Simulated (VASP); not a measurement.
Here is a VASP 6.6.1 calculation.

The input INCAR:

```
PREC     = Accurate       # precision mode
ENCUT    = 520            # plane-wave cutoff, eV
EDIFF    = 1E-6           # SCF threshold, eV
ISMEAR   = -1             # smearing method
SIGMA    = 0.02           # smearing width, eV
LREAL    = False          # projectors in reciprocal space
LASPH    = True           # aspherical terms in the spheres
NELM     = 60             # most SCF steps
ALGO     = Normal         # electronic algorithm
ISIF     = 2              # what is computed and relaxed
LWAVE    = False          # write WAVECAR
LCHARG   = False          # write CHGCAR
GGA      = PE             # functional
NBANDS   = 35             # bands
```

The input KPOINTS:

```
Automatic mesh
0
Gamma
  8 8 8
```

The input POSCAR:

```
Al2O3
1.0
    2.3802500000      1.3742379782      4.3318666667
   -2.3802500000      1.3742379782      4.3318666667
    0.0000000000     -2.7484759565      4.3318666667
Al O
4 6
Direct
    0.3520823947      0.3520823947      0.3520823947
    0.1479176053      0.1479176053      0.1479176053
    0.6479176053      0.6479176053      0.6479176053
    0.8520823947      0.8520823947      0.8520823947
    0.5564629983      0.9435370017      0.2500000000
    0.2500000000      0.5564629983      0.9435370017
    0.9435370017      0.2500000000      0.5564629983
    0.4435370017      0.0564629983      0.7500000000
    0.7500000000      0.4435370017      0.0564629983
    0.0564629983      0.7500000000      0.4435370017
```

Potentials or basis: VASP PAW PBE potentials, release 64 (Al, O).

Command:

```bash
$ cat potpaw_PBE.64/Al/POTCAR potpaw_PBE.64/O/POTCAR > POTCAR
$ mpirun -np 1 vasp_std > vasp.out
```

Estimate the largest force.

0.005 eV/Å.

What does it give for the band gap on the k mesh?

6.22 eV.

What does it give for the pressure?

7.2 GPa.

Stress tensor (GPa, compression positive):
```
7.41 0.00 0.00
0.00 7.41 0.00
0.00 0.00 6.82
```

Caveat: the cell stands under pressure. A k mesh can miss the band edges.

Timing: the PBE single point behind this (10 atoms in its input) needed 4 min on one MPI rank of Intel Xeon Platinum 8375C (Ice Lake). The host was shared, so the time is rough.
